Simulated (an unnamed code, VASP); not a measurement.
TiAl in VASP and in the unnamed code

```xyz
4
Lattice="-3.1565 0.0000 0.0000 0.0000 3.1565 3.1565 0.0000 3.1565 -3.1565" Properties=species:S:1:pos:R:3 pbc="T T T"
Ti   -3.1565   -0.1586   -0.1586
Ti   -3.1565    3.3151    0.1586
Al   -1.5782    1.4174    1.4174
Al   -1.5782    1.7391   -1.4174
```

Change from the starting cell: mode 1 (-121.0 1/cm) frozen in, largest displacement +0.228 Å.

Alike in both runs: task single point; functional PBEsol; k mesh 20 × 14 × 14; occupations gaussian, width 0.15 eV; no spin polarisation.

```csv
,VASP,unnamed code
version,VASP 6.6.1,unnamed code
potentials or method,"VASP PAW PBE potentials, release 64 (Ti_sv, Al)","scalar-relativistic, plane waves, PAW"
plane-wave cutoff (eV),550,420
valence electrons in the cell,30,30
```

The unnamed code gave:

- gap on the k mesh at the Fermi level (eV): none
- pressure (GPa): 0.8
- traceless stress, the component that is largest in VASP (GPa): -4.80
- rms of the force components (eV/Å): 0.095

**Question.** Which values does VASP return?

**Answer.** gap on the k mesh at the Fermi level (eV): none; pressure (GPa): 0.9; traceless stress, the component that is largest in VASP (GPa): -4.79; rms of the force components (eV/Å): 0.094.

VASP's potentials were made for PBE, not for PBEsol. Atom by atom the forces differ by 0.001 eV/Å (rms over components). A gap of «none» marks a metal or a gap that the smearing closes.

Time and hardware:

|  | VASP | unnamed code |
| --- | --- | --- |
| wall time | not given | 9 s |
| run on | 4 cores (one MPI rank each) | 2 threads |
| processor | Intel Xeon 6975P-C (Granite Rapids) | AMD EPYC 9R45 (Zen 5) |
| launch command | `mpirun -np 4 vasp_std > vasp.out` | `dft run input.yaml --threads 2 --pin off --max-ram 5120MiB --backend cpu --events-out ev --progress --plain --runs-dir out` |

Each run was timed once on a shared host, so it is rough. A time includes anything else that the run computed. The unnamed code was a development build. These times show the scale of the cost.
